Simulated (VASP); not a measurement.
# B19N17 (a cell with a defect): single point with LDA

B19N17 (a cell with a defect):

```xyz
36
Lattice="7.4650 0.0000 0.0000 -3.7325 6.4649 0.0000 0.0000 0.0000 6.4955" Properties=species:S:1:pos:R:3 pbc="T T T"
B     0.0075    1.4211    1.6743
B     1.2660    0.7287    4.8589
B    -1.2464    3.5669    1.7327
B     0.0188    2.8911    4.8479
B    -2.4960    5.7287    1.7165
B    -1.2392    5.0320    4.8013
B     2.4891    1.3964    1.3921
B     3.7190    0.7280    4.8461
B     1.2220    3.5817    1.3873
B     2.4907    2.8737    5.4175
B     2.4801    2.8532    0.7546
B     0.0015    5.7288    1.7293
B     1.2445    5.0119    4.8490
B     4.9682    1.4197    1.6754
B     6.2245    0.7219    4.8962
B     3.7461    3.5776    1.3916
B     4.9669    2.8888    4.8554
B     2.4865    5.7160    1.6638
B     3.7405    5.0131    4.8656
N     0.0071    1.4389    4.8986
N     1.2398    0.6862    1.6684
N    -1.2351    3.5935    4.7958
N    -0.0159    2.8604    1.6903
N    -2.4784    5.7478    4.8216
N    -1.2488    5.0094    1.7076
N     2.4964    1.4277    4.8929
N     3.7277    0.6895    1.6873
N     1.2433    3.5978    4.8973
N     0.0090    5.7463    4.7914
N     1.2276    5.0170    1.6693
N     4.9835    1.4379    4.8937
N     6.2148    0.7002    1.7043
N     3.7502    3.5990    4.9103
N     4.9799    2.8601    1.6789
N     2.4968    5.7472    4.8990
N     3.7389    5.0153    1.6655
```

```yaml
Program: VASP 6.6.1
Task: single point
Functional: LDA
Potentials_or_basis: VASP PAW LDA potentials, release 64 (B, N)
Cutoff: 520 eV
k_mesh: 1 × 1 × 1, shifted
Occupations: fermi-dirac, width 0.01 eV
Spin: no spin polarisation
```

```
Largest force : 0.302 eV/Å
```

Forces in eV/Å, atoms in the order of the input:
```
B   -0.185  0.033  0.010
B    0.135 -0.102 -0.022
B   -0.203  0.054 -0.003
B    0.170 -0.165  0.011
B   -0.026  0.028  0.047
B    0.169 -0.108 -0.026
B   -0.157 -0.078  0.016
B    0.136 -0.131 -0.020
B   -0.228  0.110  0.165
B    0.107 -0.038 -0.231
B    0.131 -0.052  0.054
B   -0.146  0.134 -0.003
B    0.217 -0.093 -0.003
B   -0.187  0.123  0.031
B    0.166 -0.105  0.004
B    0.001  0.183 -0.011
B    0.162 -0.053 -0.031
B   -0.130  0.127  0.032
B    0.184 -0.067 -0.015
N   -0.106  0.095 -0.022
N    0.089 -0.038 -0.020
N   -0.225  0.126  0.040
N    0.178 -0.046 -0.136
N   -0.191  0.082 -0.069
N    0.075 -0.047  0.029
N   -0.143  0.035  0.157
N    0.116 -0.150 -0.091
N   -0.129  0.095  0.105
N   -0.225  0.149  0.044
N    0.146 -0.102 -0.071
N   -0.127  0.094 -0.008
N    0.252 -0.139 -0.020
N   -0.107  0.068  0.137
N    0.217 -0.045 -0.029
N   -0.186  0.097 -0.013
N    0.050 -0.077 -0.038
```

Levels at points of the mesh, in eV from the Fermi level:
```tsv
k point	band 70	band 71	band 72	band 73	band 74	band 75
(0.25, 0.25, 0.25)	-0.57	-0.49	-0.32	2.39	2.60	2.71
```

It took 6.1 min on 1 thread of Intel(R) Xeon(R) Processor (Emerald Rapids), on a shared host, peak memory 0.35 GiB.

Caveat: the cell carries a net charge on a neutralising background, which shifts energy and pressure; the cell is charged against a uniform background, so pressure and absolute levels hang on convention.
